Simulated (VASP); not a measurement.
# CoPtO2 (R-3m) in VASP: single point with PBE

Aim: the single point of CoPtO2 with PBE.

All numbers are computed with VASP 6.6.1; they aren't measurements. Logs are shortened: lines on timing, memory, paths and dates and some standing lists are left out, and cuts for length are marked.

### 1 The cell of the first run

Symmetry: R-3m, No. 166, trigonal system. The conventional cell has a = 2.825 Å, b = 2.825 Å, c = 17.818 Å, α = 90.00°, β = 90.00°, γ = 120.00°. Co (site symmetry -3m) has 6 O at 1.90 Å within 2.5 Å. Pt (site symmetry -3m) has 2 O at 2.00 Å within 2.6 Å. Within 2.6 Å of O (site symmetry 3m) lie 3 Co at 1.90 Å and 1 Pt at 2.00 Å and 3 O at 2.53 Å.

### 2 Single point, PBE

File POSCAR:

```
CoPtO2
1.0
    1.4122699173      0.8153744169      5.9393891094
   -1.4122699173      0.8153744169      5.9393891094
    0.0000000000     -1.6307488338      5.9393891094
Co Pt O
1 1 2
Direct
    0.5000000000      0.5000000000      0.5000000000
    0.0000000000      0.0000000000      0.0000000000
    0.8877559700      0.8877559700      0.8877559700
    0.1122440300      0.1122440300      0.1122440300
```

File INCAR.step1:

```
  PREC = Accurate
  ENCUT = 520
  EDIFF = 1E-7
  ISMEAR = 0
  SIGMA = 0.05
  LREAL = False
  LASPH = True
  NELM = 100
  ALGO = Normal
  ISIF = 2
  LWAVE = False
  LCHARG = True
  LMAXMIX = 4
  GGA = PE
  NBANDS = 24
```

File KPOINTS.step1:

```
Automatic mesh
0
Gamma
  12 12 12
```

File INCAR.step2:

```
  PREC = Accurate
  ENCUT = 520
  EDIFF = 1E-7
  ISMEAR = -5
  SIGMA = 0.05
  LREAL = False
  LASPH = True
  NELM = 100
  ALGO = Normal
  ISIF = 2
  LWAVE = False
  LCHARG = False
  LMAXMIX = 4
  GGA = PE
  LORBIT = 10
  NBANDS = 24
  NEDOS = 2001
  ICHARG = 11
```

File KPOINTS.step2:

```
Automatic mesh
0
Gamma
  18 18 18
```

Potentials or basis: VASP PAW PBE potentials, release 64 (Co, Pt, O).

Run with:

```
$ cat potpaw_PBE.64/Co/POTCAR potpaw_PBE.64/Pt/POTCAR potpaw_PBE.64/O/POTCAR > POTCAR
$ cp INCAR.step1 INCAR
$ cp KPOINTS.step1 KPOINTS
$ mpirun -np 1 vasp_std > vasp.out
$ cp INCAR.step2 INCAR
$ cp KPOINTS.step2 KPOINTS
$ mpirun -np 1 vasp_std > vasp.out
```

OUTCAR:

```text
PREC = Accurate
   ENCUT = 520
   EDIFF = 1E-7
   ISMEAR = -5
   LREAL = False
   LASPH = True
   NELM = 100
   ISIF = 2
   GGA = PE
   LORBIT = 10
   ICHARG = 11

 ion  position               nearest neighbor table
   1  0.500  0.500  0.500-   4 1.90   3 1.90   4 1.90   4 1.90   3 1.90   3 1.90
   2  0.000  0.000  0.000-   3 2.00   4 2.00
   3  0.888  0.888  0.888-   1 1.90   1 1.90   1 1.90   2 2.00
   4  0.112  0.112  0.112-   1 1.90   1 1.90   1 1.90   2 2.00

  LATTYP: Found a trigonal (rhomboedric) cell.
 ALAT       =     6.1591951383
 COS(alpha) =     0.8948480128

  Lattice vectors:

 A1 = (   1.4122699173,   0.8153744169,   5.9393891094)
 A2 = (  -1.4122699173,   0.8153744169,   5.9393891094)
 A3 = (   0.0000000000,  -1.6307488338,   5.9393891094)

Analysis of symmetry for initial positions (statically):
=====================================================================
 Subroutine PRICEL returns:
 Original cell was already a primitive cell.

 Routine SETGRP: Setting up the symmetry group for a
 trigonal (rhombohedral) supercell.

 Subroutine GETGRP returns: Found 12 space group operations
 (whereof 12 operations were pure point group operations)
 out of a pool of 12 trial point group operations.

The static configuration has the point symmetry D_3d.

Analysis of symmetry for dynamics (positions and initial velocities):
=====================================================================
 Subroutine PRICEL returns:
 Original cell was already a primitive cell.

 Routine SETGRP: Setting up the symmetry group for a
 trigonal (rhombohedral) supercell.

 Subroutine GETGRP returns: Found 12 space group operations
 (whereof 12 operations were pure point group operations)
 out of a pool of 12 trial point group operations.

The dynamic configuration has the point symmetry D_3d.

 Subroutine INISYM returns: Found 12 space group operations
 (whereof 12 operations are pure point group operations),
 and found     1 'primitive' translations

----------------------------------------------------------------------------------------

                                     Primitive cell

  volume of cell :      41.0363

  direct lattice vectors                    reciprocal lattice vectors
     1.412269917  0.815374417  5.939389109     0.354039971  0.204405072  0.056122495
    -1.412269917  0.815374417  5.939389109    -0.354039971  0.204405072  0.056122495
     0.000000000 -1.630748834  5.939389109     0.000000000 -0.408810145  0.056122495

[... 99 lines left out ...]
   PSTRESS=    0.0 pullay stress
   NELECT =      31.0000    total number of electrons
   NUPDOWN=      -1.0000    fix difference up-down
   EMIN   =  10.00;   EMAX   =-10.00  energy-range for DOS
   EFERMI =   0.00;   METHOD = LEGACY
   ISMEAR =    -5;   SIGMA  =   0.05  broadening in eV -4-tet -1-fermi 0-gaus
   EFERMI_NEDOS =   21; number of points for ismear=-14 and -15
   IALGO  =     38    algorithm
   IMIX   =      4    mixing-type and parameters
     AMIX     =   0.40;   BMIX     =  1.00
     AMIX_MAG =   1.60;   BMIX_MAG =  1.00
  volume/ion in A,a.u.               =      10.26        69.23
  Fermi-wavevector in a.u.,A,eV,Ry     =   1.490983  2.817550 30.246177  2.223031
  Thomas-Fermi vector in A             =   2.603696
   LORBIT       =     10    0 simple, 1 ext, 2 COOP (PROOUT), +10 PAW based schemes
   GGA     = PE    functional components
   LHFCALC =     F    Hartree Fock is set to
   AEXX    =    0.0000 exact exchange contribution
   IVDW    =     0    specifies the selected vdW correction
   LEPSILON=     F    determine dielectric tensor
   LRPA    =     F    only Hartree local field effects (RPA)
 non-spin polarized calculation
 Fermi weights with tetrahedron method with Bloechl corrections
  energy-cutoff  :      520.00
  volume of cell :       41.04
 maximum number of plane-waves:      1122
 NGX is ok and might be reduce to    48

 number of electron      30.9999999 magnetization

 Free energy of the ion-electron system (eV)
  ---------------------------------------------------
  ext. energy  EPLUGINS =         0.00000000
  ---------------------------------------------------
  free energy    TOTEN  =       -26.43356586 eV

  energy without entropy =      -26.43356586  energy(sigma->0) =      -26.43356586

 E-fermi :   8.7131     XC(G=0): -12.6852

 val. band max:        8.7390237072   @ k =   0.5000   0.0000   0.0000
 cond. band min:       8.8575129781   @ k =   0.4444   0.4444   0.0000
 fundamental gap:      0.1184892709
 Fermi energy:         8.7130849235

 k-point     1 :       0.0000    0.0000    0.0000
  band No.  band energies     occupation
      1     -12.8588      2.00000
      2     -10.9559      2.00000
      3      -0.9173      2.00000
      4       1.6641      2.00000
      5       2.2295      2.00000
      6       2.2295      2.00000
[... 637 lines left out ...]
     23      22.5314      0.00000
     24      23.0227      0.00000

 [... further k-points ...]

------------------------ aborting loop because EDIFF is reached ----------------------------------------

  FORCE on cell =-STRESS in cart. coord.  units (eV):
  Direction    XX          YY          ZZ          XY          YZ          ZX
  --------------------------------------------------------------------------------------
  -------------------------------------------------------------------------------------
  Total        0.6674786      0.6674786      0.9134546     -0.0000000     -0.0000000      0.0000000
  in kB       26.0603431     26.0603431     35.6639747     -0.0000000     -0.0000000      0.0000000
  external PRESSURE =      29.2615536 kB  Pullay stress =       0.0000000 kB

 VOLUME and BASIS-vectors are now :
 -----------------------------------------------------------------------------
  energy-cutoff  :      520.00
  volume of cell :       41.04
      direct lattice vectors                 reciprocal lattice vectors
     1.412269917  0.815374417  5.939389109     0.354039971  0.204405072  0.056122495
    -1.412269917  0.815374417  5.939389109    -0.354039971  0.204405072  0.056122495
     0.000000000 -1.630748834  5.939389109     0.000000000 -0.408810145  0.056122495

 POSITION                                       TOTAL-FORCE (eV/Angst)
 -----------------------------------------------------------------------------------
      0.00000      0.00000      8.90908         0.000000     -0.000000      0.000000
      0.00000      0.00000      0.00000         0.000000     -0.000000      0.000000
      0.00000      0.00000     15.81818         0.000000     -0.000000      0.079300
      0.00000      0.00000      1.99998         0.000000      0.000000     -0.079300
 -----------------------------------------------------------------------------------
    total drift:                                0.000000      0.000000     -0.000000

  FREE ENERGIE OF THE ION-ELECTRON SYSTEM (eV)
  ---------------------------------------------------
  free  energy   TOTEN  =       -26.4335658649 eV

  energy  without entropy=      -26.4335658649  energy(sigma->0) =      -26.43356586

 total charge

# of ion       s       p       d       tot
------------------------------------------
    1        0.432   0.668   7.349   8.449
    2        0.651   0.573   8.027   9.251
    3        1.556   3.457   0.000   5.014
    4        1.556   3.457   0.000   5.014
--------------------------------------------------
tot          4.196   8.156  15.376  27.727
```

OSZICAR.step1:

```text
N       E                     dE             d eps       ncg     rms          rms(c)
DAV:   1     0.237925424475E+03    0.23793E+03   -0.15132E+04  9184   0.143E+03
DAV:   2    -0.137503932398E+02   -0.25168E+03   -0.22591E+03  9920   0.342E+02
DAV:   3    -0.311164226677E+02   -0.17366E+02   -0.16874E+02 11008   0.101E+02
DAV:   4    -0.313690146834E+02   -0.25259E+00   -0.25243E+00 10504   0.124E+01
DAV:   5    -0.313748351702E+02   -0.58205E-02   -0.58202E-02 11480   0.190E+00    0.282E+01
DAV:   6    -0.327997134396E+02   -0.14249E+01   -0.26955E+01 10656   0.928E+01    0.354E+01
DAV:   7    -0.275519701581E+02    0.52477E+01   -0.22737E+01 11664   0.125E+02    0.184E+01
DAV:   8    -0.264381879493E+02    0.11138E+01   -0.64787E+00 12984   0.223E+01    0.580E+00
DAV:   9    -0.264160806990E+02    0.22107E-01   -0.28928E-01 10344   0.504E+00    0.217E+00
DAV:  10    -0.264145082533E+02    0.15724E-02   -0.12496E-02 11448   0.100E+00    0.758E-01
DAV:  11    -0.264128085311E+02    0.16997E-02   -0.19415E-03 14128   0.680E-01    0.369E-01
DAV:  12    -0.264121764347E+02    0.63210E-03   -0.73561E-04 14296   0.473E-01    0.155E-01
DAV:  13    -0.264121208349E+02    0.55600E-04   -0.20966E-04 14104   0.178E-01    0.383E-02
DAV:  14    -0.264121119061E+02    0.89288E-05   -0.25475E-05 12464   0.640E-02    0.210E-02
DAV:  15    -0.264121107238E+02    0.11824E-05   -0.29675E-06 13080   0.227E-02    0.680E-03
DAV:  16    -0.264121109067E+02   -0.18295E-06   -0.56765E-07 12960   0.875E-03    0.146E-03
DAV:  17    -0.264121109352E+02   -0.28481E-07   -0.44503E-08  5768   0.242E-03
   1 F= -.26412111E+02 E0= -.26411145E+02  d E =-.193224E-02
```

Run time: 15 min. Hardware: 1 thread of Intel Xeon 6975P-C (Granite Rapids), shared host; peak memory 0.78 GiB.

What came out:

```yaml
Valence_electrons_inside_the_program's_atomic_spheres: Co 8.45; Pt 9.25; O 5.01
```

Caveat: spin-orbit coupling is left out, which moves the levels of the heavy elements; an odd number of electrons without spin polarisation forces a metal; a magnetic or distorted state may lie lower; the run has no spin polarisation; semilocal functionals often make such compounds metallic where correlation or magnetic order opens a gap, which also shifts bond lengths; tetrahedron occupations give inexact forces and stress in metals. Spin polarisation is off, so any magnetic state and its effect on volume and gap are missing.
